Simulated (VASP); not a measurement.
Here is a VASP 6.6.1 calculation.

File INCAR:

```
SYSTEM = Bi
  ALGO = Normal
  EDIFF = 1E-6
  ENCUT = 500
  GGA = PS
  GGA_COMPAT = .FALSE.
  ISIF = 2
  ISMEAR = 0
  IVDW = 12
  LASPH = .TRUE.
  LCHARG = .FALSE.
  LREAL = .FALSE.
  LWAVE = .FALSE.
  NBANDS = 14
  NELM = 120
  PREC = Accurate
  SIGMA = 0.1
```

File KPOINTS:

```
k-points
0
G
  6 6 6
  0 0 0
```

POSCAR

```
Bi
1.0
   -1.9814305318      1.9814305318      1.9814305318
    1.9814305318     -1.9814305318      1.9814305318
    1.9814305318      1.9814305318     -1.9814305318
Bi
1
Direct
    0.0000000000      0.0000000000      0.0000000000
```

Potentials or basis: VASP PAW PBE potentials, release 64 (Bi_d).

Command:

```bash
$ cat potpaw_PBE.64/Bi_d/POTCAR > POTCAR
$ mpirun -np 1 vasp_std > vasp.out
```

(1) What does it give for the pressure?

(2) Estimate the band gap on the k mesh.

(3) Estimate the dispersion energy per atom.

## Answers

(1) -4.7 GPa.

(2) zero (an odd number of electrons rules out a gap without spin polarisation).

(3) -0.523 eV.

Caveat: the k points lie up to 0.37 Å⁻¹ apart, too coarse for converged energies and pressures of a metal; the PAW data sets were made with another functional, which shifts forces and pressure a little; spin-orbit coupling is left out, which moves the levels of the heavy elements.

Time and hardware: the PBEsol+D3(BJ) single point behind this needed 6 s of wall time on one MPI rank of Intel Xeon 8481C. The host was shared, so the time is rough.
